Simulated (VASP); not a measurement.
MoH3:

```
H Mo
1.0
     3.62275    0.00000    0.00000
     0.00000    3.62275    0.00000
     0.00000    0.00000    3.62275
H Mo
3 1
Direct
  0.50000 0.00000 0.00000
  0.00000 0.50000 0.00000
  0.00000 0.00000 0.50000
  0.00000 0.00000 0.00000
```

The cell was generated, and may not be a known phase.

```yaml
Program: VASP 6.6.1
Task: relaxation of cell and atoms
Functional: PBE
Potentials_or_basis: VASP PAW PBE potentials, release 64 (H, Mo_sv)
Cutoff: 600 eV
k_mesh: 6 × 6 × 6
Occupations: gaussian, width 0.1 eV
Spin: no spin polarisation
```

At the start: pressure -5.4 GPa; volume 11.89 Å³/atom.

Task: Where does the relaxation end?

Result: Over 3 steps the energy falls by 16.3 meV/atom and the volume is 10.99 Å³/atom (-7.5 %); space group Pm-3m (No. 221, to 0.1 Å) before and after.

The path:
| step | energy change (eV) | largest force (eV/Å) | pressure (GPa) | volume (Å³) |
| --- | --- | --- | --- | --- |
| 1 | 0.0000 | 0.0000 | -5.38 | 47.55 |
| 2 | -0.0604 | 0.0000 | -1.62 | 44.85 |
| 3 | -0.0654 | 0.0000 | -0.10 | 43.96 |

Final structure:
```
CELL_PARAMETERS angstrom
3.52919 0.00000 0.00000
0.00000 3.52919 0.00000
0.00000 0.00000 3.52919
ATOMIC_POSITIONS crystal
H 0.50000 0.00000 0.00000
H 0.00000 0.50000 0.00000
H 0.00000 0.00000 0.50000
Mo 0.00000 0.00000 0.00000
```

Caveat: an odd number of electrons without spin polarisation forces a metal; a magnetic or distorted state may lie lower.

Run time: the PBE cell relaxation behind this (4 atoms in its input) needed 18 s on one MPI rank of AMD EPYC 9R45 (Zen 5). The command was `mpirun -np 1 vasp_std > vasp.out`. The host was shared with other jobs, which can slow a run.
